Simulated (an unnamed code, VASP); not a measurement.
BeH2 in VASP and in the unnamed code

```
CELL_PARAMETERS angstrom
-3.37666 3.37666 3.37666
3.37666 -3.37666 3.37666
3.37666 3.37666 -3.37666
ATOMIC_POSITIONS crystal
Be 0.50000 0.75000 0.25000
Be 0.75000 0.25000 0.50000
Be 0.75000 0.50000 0.25000
Be 0.50000 0.25000 0.75000
Be 0.25000 0.75000 0.50000
Be 0.25000 0.50000 0.75000
H 0.58835 0.00000 0.41165
H 0.58835 0.58835 0.17671
H 0.41165 0.82329 0.41165
H 0.41165 0.58835 0.00000
H 0.82329 0.41165 0.41165
H 0.58835 0.17671 0.58835
H 0.00000 0.41165 0.58835
H 0.58835 0.41165 0.00000
H 0.00000 0.58835 0.41165
H 0.41165 0.00000 0.58835
H 0.41165 0.41165 0.82329
H 0.17671 0.58835 0.58835
```

Alike in both runs: task relaxation of cell and atoms; functional PBE; k mesh 4 × 4 × 4; occupations gaussian, width 0.1 eV; no spin polarisation.

|  | VASP | unnamed code |
| --- | --- | --- |
| version | VASP 6.6.1 | unnamed code |
| potentials or method | VASP PAW PBE potentials, release 64 (Be, H), cutoff 600 eV | scalar-relativistic, plane waves, PAW |
| valence electrons in the cell | 24 | 24 |

|  | VASP | unnamed code | unnamed code less VASP |
| --- | --- | --- | --- |
| gap on the k mesh at the Fermi level, each at its own relaxed structure (eV) | 5.88 | 5.87 | -0.012 |
| relaxed volume (Å³/atom) | 12.66 | 12.75 | +0.093 |
| relaxed cell length with the largest relative difference (Å) | 6.664 | 6.680 | +0.0163 |

Noted on VASP's run: the volume moved by over 15 %.

How long it took:

|  | VASP | unnamed code |
| --- | --- | --- |
| wall time | not given | 40 s |
| run on | 1 core | 1 thread |
| processor | AMD EPYC 7R43 (Zen 3) | Arm Neoverse V1 |
| launch command | `mpirun -np 1 vasp_std > vasp.out` | `dft run input.yaml --threads 1 --pin off --max-ram 2048MiB --backend cpu --events-out ev --progress --plain --runs-dir out` |

Each time is that of a single run on a shared host, so it is rough. The unnamed code's time covers its whole relaxation, of 10 steps. The unnamed code was a development build.
